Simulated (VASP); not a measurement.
# ZrH (Pm-3m) in VASP: further runs

ZrH is run at these levels: PBE; tasks: single point.

All numbers are computed with VASP 6.6.1; they aren't measurements. Logs are shortened: lines on timing, memory, paths and dates and some standing lists are left out, and cuts for length are marked.

## (1) The cell of the first run

Symmetry: Pm-3m, No. 221, cubic system. The conventional cell has a = 3.028 Å, b = 3.028 Å, c = 3.028 Å, α = 90.00°, β = 90.00°, γ = 90.00°. Within 3.5 Å of Zr (site symmetry m-3m) lie 8 H at 2.62 Å and 6 Zr at 3.03 Å. H (site symmetry m-3m) has 8 Zr at 2.62 Å and 6 H at 3.03 Å within 3.5 Å.

The cell was generated, and may not be a known phase.

## (2) Single point, PBE

INCAR reads:

```
PREC = Accurate
ENCUT = 500
EDIFF = 1E-6
ISMEAR = 0
SIGMA = 0.1
LREAL = False
LASPH = True
NELM = 120
ALGO = Normal
ISIF = 2
LWAVE = False
LCHARG = True
GGA = PE
LELF = True
LVHAR = True
NBANDS = 14
GGA_COMPAT = False
```

KPOINTS reads:

```
regular mesh
0
Gamma
  6 6 6
```

POSCAR reads:

```
ZrH
1.0
    3.0280231400      0.0000000000      0.0000000000
    0.0000000000      3.0280231400      0.0000000000
    0.0000000000      0.0000000000      3.0280231400
Zr H
1 1
Direct
    0.0000000000      0.0000000000      0.0000000000
    0.5000000000      0.5000000000      0.5000000000
```

Potentials or basis: VASP PAW PBE potentials, release 64 (Zr_sv, H).

On the command line:

```console
> cat potpaw_PBE.64/Zr_sv/POTCAR potpaw_PBE.64/H/POTCAR > POTCAR
> mpirun -np 1 vasp_std > vasp.out
```

OUTCAR:

```text
PREC = Accurate
   ENCUT = 500
   EDIFF = 1E-6
   ISMEAR = 0
   LREAL = False
   LASPH = True
   NELM = 120
   ISIF = 2
   GGA = PE

 ion  position               nearest neighbor table
   1  0.000  0.000  0.000-
   2  0.500  0.500  0.500-

  LATTYP: Found a simple cubic cell.
 ALAT       =     3.0280231400

  Lattice vectors:

 A1 = (   3.0280231400,   0.0000000000,   0.0000000000)
 A2 = (   0.0000000000,   3.0280231400,   0.0000000000)
 A3 = (   0.0000000000,   0.0000000000,   3.0280231400)

Analysis of symmetry for initial positions (statically):
=====================================================================
 Subroutine PRICEL returns:
 Original cell was already a primitive cell.

 Routine SETGRP: Setting up the symmetry group for a
 simple cubic supercell.

 Subroutine GETGRP returns: Found 48 space group operations
 (whereof 48 operations were pure point group operations)
 out of a pool of 48 trial point group operations.

The static configuration has the point symmetry O_h .

Analysis of symmetry for dynamics (positions and initial velocities):
=====================================================================
 Subroutine PRICEL returns:
 Original cell was already a primitive cell.

 Routine SETGRP: Setting up the symmetry group for a
 simple cubic supercell.

 Subroutine GETGRP returns: Found 48 space group operations
 (whereof 48 operations were pure point group operations)
 out of a pool of 48 trial point group operations.

The dynamic configuration has the point symmetry O_h .

 Subroutine INISYM returns: Found 48 space group operations
 (whereof 48 operations are pure point group operations),
 and found     1 'primitive' translations

----------------------------------------------------------------------------------------

                                     Primitive cell

  volume of cell :      27.7637

  direct lattice vectors                    reciprocal lattice vectors
     3.028023140  0.000000000  0.000000000     0.330248467  0.000000000  0.000000000
     0.000000000  3.028023140  0.000000000     0.000000000  0.330248467  0.000000000
     0.000000000  0.000000000  3.028023140     0.000000000  0.000000000  0.330248467

  length of vectors
     3.028023140  3.028023140  3.028023140     0.330248467  0.330248467  0.330248467

  position of ions in fractional coordinates (direct lattice)
     0.000000000  0.000000000  0.000000000
     0.500000000  0.500000000  0.500000000

[... 81 lines left out ...]
   PSTRESS=    0.0 pullay stress
   NELECT =      13.0000    total number of electrons
   NUPDOWN=      -1.0000    fix difference up-down
   EMIN   =  10.00;   EMAX   =-10.00  energy-range for DOS
   EFERMI =   0.00;   METHOD = LEGACY
   ISMEAR =     0;   SIGMA  =   0.10  broadening in eV -4-tet -1-fermi 0-gaus
   EFERMI_NEDOS =   21; number of points for ismear=-14 and -15
   IALGO  =     38    algorithm
   IMIX   =      4    mixing-type and parameters
     AMIX     =   0.40;   BMIX     =  1.00
     AMIX_MAG =   1.60;   BMIX_MAG =  1.00
  volume/ion in A,a.u.               =      13.88        93.68
  Fermi-wavevector in a.u.,A,eV,Ry     =   1.271247  2.402309 21.987968  1.616070
  Thomas-Fermi vector in A             =   2.404191
   LORBIT       =      0    0 simple, 1 ext, 2 COOP (PROOUT), +10 PAW based schemes
   GGA     = PE    functional components
   LHFCALC =     F    Hartree Fock is set to
   AEXX    =    0.0000 exact exchange contribution
   IVDW    =     0    specifies the selected vdW correction
   LEPSILON=     F    determine dielectric tensor
   LRPA    =     F    only Hartree local field effects (RPA)
 non-spin polarized calculation
 Gauss-broadening in eV      SIGMA  =   0.10
  energy-cutoff  :      500.00
  volume of cell :       27.76
 maximum number of plane-waves:       739
 NGX is ok and might be reduce to    24
   NGX = 11   NGY = 11   NGZ = 11

 number of electron      12.9999999 magnetization

 Free energy of the ion-electron system (eV)
  ---------------------------------------------------
  ext. energy  EPLUGINS =         0.00000000
  ---------------------------------------------------
  free energy    TOTEN  =       -11.31834881 eV

  energy without entropy =      -11.30957108  energy(sigma->0) =      -11.31395994

 E-fermi :   7.6156     XC(G=0): -10.7727

 val. band max:        7.5808846123   @ k =   0.3333   0.1667   0.1667
 cond. band min:       7.9547666140   @ k =   0.5000   0.3333   0.1667
 fundamental gap:      0.3738820018
 Fermi energy:         7.6156053034

 k-point     1 :       0.0000    0.0000    0.0000
  band No.  band energies     occupation
      1     -41.0932      2.00000
      2     -18.6950      2.00000
      3     -18.6950      2.00000
      4     -18.6950      2.00000
      5      -0.0696      2.00000
      6       6.1296      2.00000
      7       6.1296      2.00000
      8      12.4790      0.00000
      9      12.4790      0.00000
     10      12.4790      0.00000
     11      14.5918      0.00000
     12      18.0356      0.00000
     13      18.0356      0.00000
     14      18.0356      0.00000
[... 309 lines left out ...]
      1     -40.8243      2.00000
      2     -19.3237      2.00000
      3     -19.3237      2.00000
      4     -19.3237      2.00000
      5       5.4189      2.00000
      6       5.9339      2.00000
      7       5.9339      2.00000
      8       5.9339      2.00000
      9      14.3813      0.00000
     10      14.3813      0.00000
     11      16.4920      0.00000
     12      16.4920      0.00000
     13      16.4920      0.00000
     14      22.8426      0.00000

------------------------ aborting loop because EDIFF is reached ----------------------------------------

  FORCE on cell =-STRESS in cart. coord.  units (eV):
  Direction    XX          YY          ZZ          XY          YZ          ZX
  --------------------------------------------------------------------------------------
  -------------------------------------------------------------------------------------
  Total       -1.2619413     -1.2619413     -1.2619413      0.0000000      0.0000000      0.0000000
  in kB      -72.8236046    -72.8236046    -72.8236046      0.0000000      0.0000000      0.0000000
  external PRESSURE =     -72.8236046 kB  Pullay stress =       0.0000000 kB

 VOLUME and BASIS-vectors are now :
 -----------------------------------------------------------------------------
  energy-cutoff  :      500.00
  volume of cell :       27.76
      direct lattice vectors                 reciprocal lattice vectors
     3.028023140  0.000000000  0.000000000     0.330248467  0.000000000  0.000000000
     0.000000000  3.028023140  0.000000000     0.000000000  0.330248467  0.000000000
     0.000000000  0.000000000  3.028023140     0.000000000  0.000000000  0.330248467

 POSITION                                       TOTAL-FORCE (eV/Angst)
 -----------------------------------------------------------------------------------
      0.00000      0.00000      0.00000         0.000000      0.000000      0.000000
      1.51401      1.51401      1.51401         0.000000      0.000000      0.000000
 -----------------------------------------------------------------------------------
    total drift:                                0.000000      0.000000      0.000000

  FREE ENERGIE OF THE ION-ELECTRON SYSTEM (eV)
  ---------------------------------------------------
  free  energy   TOTEN  =       -11.3183488086 eV

  energy  without entropy=      -11.3095710802  energy(sigma->0) =      -11.31395994
```

OSZICAR:

```text
N       E                     dE             d eps       ncg     rms          rms(c)
DAV:   1     0.850115718510E+02    0.85012E+02   -0.66122E+03   560   0.855E+02
DAV:   2    -0.863517730154E+01   -0.93647E+02   -0.90096E+02   680   0.247E+02
DAV:   3    -0.117335481278E+02   -0.30984E+01   -0.30475E+01   870   0.370E+01
DAV:   4    -0.117610289345E+02   -0.27481E-01   -0.27477E-01   628   0.370E+00
DAV:   5    -0.117613890815E+02   -0.36015E-03   -0.36014E-03   880   0.317E-01    0.972E+00
DAV:   6    -0.113237980353E+02    0.43759E+00   -0.56495E-01   598   0.581E+00    0.400E+00
DAV:   7    -0.113112327992E+02    0.12565E-01   -0.11205E-01   726   0.242E+00    0.122E+00
DAV:   8    -0.113181470080E+02   -0.69142E-02   -0.10713E-02   656   0.932E-01    0.121E-01
DAV:   9    -0.113183579621E+02   -0.21095E-03   -0.44524E-04   782   0.172E-01    0.696E-02
DAV:  10    -0.113183505355E+02    0.74267E-05   -0.36748E-05   646   0.517E-02    0.241E-02
DAV:  11    -0.113183492816E+02    0.12538E-05   -0.23136E-06   590   0.156E-02    0.530E-03
DAV:  12    -0.113183488086E+02    0.47300E-06   -0.24421E-07   370   0.489E-03
   1 F= -.11318349E+02 E0= -.11313960E+02  d E =-.877773E-02
```

It used 6 s of CPU time on 1 thread of Intel Xeon 8481C (shared host).

What came out:

```yaml
Free_energy: -11.3183 eV
Pressure: -7.3 GPa
Band_gap_on_the_k_mesh: zero (an odd number of electrons rules out a gap without spin polarisation)
```

Caveat: the cell stands under tension; an odd number of electrons without spin polarisation forces a metal; a magnetic or distorted state may lie lower.

(Part 1 of 2 ends here.)

The gap in the log of VASP goes by the Fermi energy; the results here count the filled bands.